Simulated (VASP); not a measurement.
TiB:

```
Ti B
1.0
     2.42000    0.00000    0.00000
     0.00000    2.42000    0.00000
     0.00000    0.00000    2.42000
Ti B
1 1
Direct
  0.00000 0.00000 0.00000
  0.50000 0.50000 0.50000
```

| Quantity | Value |
| --- | --- |
| Program | VASP 6.6.1 |
| Task | relaxation of cell and atoms |
| Functional | PBE |
| Potentials or basis | VASP PAW PBE potentials, release 64 (Ti_sv, B) |
| Cutoff | 500 eV |
| k mesh | 8 × 8 × 8 |
| Occupations | fermi-dirac, width 0.05 eV |
| Spin | no spin polarisation |

At the start: pressure 170.2 GPa; volume 7.09 Å³/atom.

**Question.** How do energy, volume and symmetry change on relaxing?

**Answer.** Over 5 steps the energy falls by 1411.7 meV/atom and the volume is 10.82 Å³/atom (+52.7 %); space group Pm-3m (No. 221, to 0.1 Å) before and after.

The path:
```csv
step,energy change (eV),largest force (eV/Å),pressure (GPa),volume (Å³)
1,0.0000,0.0000,170.15,14.17
2,-0.5458,0.0000,-34.18,35.89
3,-2.8099,0.0000,-5.71,22.39
4,-2.8217,0.0000,-2.16,21.91
5,-2.8235,0.0000,0.04,21.64
```

Final structure:
```
CELL_PARAMETERS angstrom
2.78684 0.00000 0.00000
0.00000 2.78684 0.00000
0.00000 0.00000 2.78684
ATOMIC_POSITIONS crystal
Ti 0.00000 0.00000 0.00000
B 0.50000 0.50000 0.50000
```

Caveat: the volume moved by over 15 % at a fixed basis, so the end points are rough; an odd number of electrons without spin polarisation forces a metal; a magnetic or distorted state may lie lower.

Run time: the PBE cell relaxation behind this (2 atoms in its input) took 28 s of wall time on one MPI rank of Intel Xeon 8481C. Launch command: `mpirun -np 1 vasp_std > vasp.out`. The host was shared, so the time is rough.
